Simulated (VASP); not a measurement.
Wanted: the native input for a VASP 6.6.1 run.

- Task: single point
- Functional: r2SCAN
- Potentials or basis: VASP PAW PBE potentials, release 64 (Sb, S)
- Cutoff: 520 eV
- k mesh: 10 × 10 × 10
- Occupations: gaussian, width 0.1 eV
- Spin: no spin polarisation
- Dipole correction: no
- Further INCAR settings: ALGO = Normal; EDIFF = 1e-06; NBANDS = 22

Crystal: SbS4.

```xyz
5
Lattice="-2.1553 2.1553 6.3974 2.1553 -2.1553 6.3974 2.1553 2.1553 -6.3974" Properties=species:S:1:pos:R:3 pbc="T T T"
Sb    0.0000    0.0000    0.0000
S    -0.9575    0.9575    4.7523
S     0.9575   -0.9575    4.7523
S     1.1978    1.1978    1.6451
S     0.9575    0.9575    8.0425
```

This cell differs from its parent crystal: atoms taken out, then relaxed in part.

One way to write it, as run:

POSCAR

```
SbS4
1.0
   -2.1553087399      2.1553087399      6.3974260500
    2.1553087399     -2.1553087399      6.3974260500
    2.1553087399      2.1553087399     -6.3974260500
Sb S
1 4
Direct
    0.0000000000      0.0000000000      0.0000000000
    0.5935464337      0.1493004156      0.0000000000
    0.1493004156      0.5935464337      0.0000000000
    0.4064535663      0.4064535663      0.5557539819
    0.8506995844      0.8506995844      0.4442460181
```

INCAR.step1

```
SYSTEM = SbS4
  PREC = Accurate
  ENCUT = 520
  ISMEAR = 0
  SIGMA = 0.1
  LREAL = .False.
  LASPH = .True.
  NELM = 60
  NBANDS = 22
  GGA = PE
  ALGO = Normal
  EDIFF = 1E-4
  LWAVE = .True.
  LCHARG = .False.
```

INCAR.step2

```
SYSTEM = SbS4
  PREC = Accurate
  ENCUT = 520
  EDIFF = 1E-6
  ISMEAR = 0
  SIGMA = 0.1
  LREAL = .False.
  LASPH = .True.
  NELM = 60
  ALGO = Normal
  ISIF = 2
  LWAVE = .False.
  LCHARG = .True.
  METAGGA = R2SCAN
  LMIXTAU = .True.
  LELF = .True.
  LVHAR = .True.
  NBANDS = 22
  ISTART = 1
```

KPOINTS

```
regular mesh
0
Gamma
  10 10 10
  0 0 0
```

Potentials or basis: VASP PAW PBE potentials, release 64 (Sb, S).

Command:

```bash
$ cat potpaw_PBE.64/Sb/POTCAR potpaw_PBE.64/S/POTCAR > POTCAR
$ cp INCAR.step1 INCAR
$ mpirun -np 1 vasp_std > vasp.out
$ cp INCAR.step2 INCAR
$ mpirun -np 1 vasp_std > vasp.out
```

It gave:

| Property | Result |
| --- | --- |
| Pressure | 0.1 GPa |
| Largest force | 0.018 eV/Å |
| Band gap on the k mesh | zero (an odd number of electrons rules out a gap without spin polarisation) |

Caveat: the cell differs from its parent crystal (atoms taken out, then relaxed in part); the PAW data sets were made with another functional, which shifts forces and pressure a little; spin-orbit coupling is left out, which moves the levels of the heavy elements; an odd number of electrons without spin polarisation forces a metal; a magnetic or distorted state may lie lower.

Run time: 19 min on 1 thread of Intel(R) Xeon(R) 6975P-C (Granite Rapids) (shared host), peak memory 0.56 GiB.
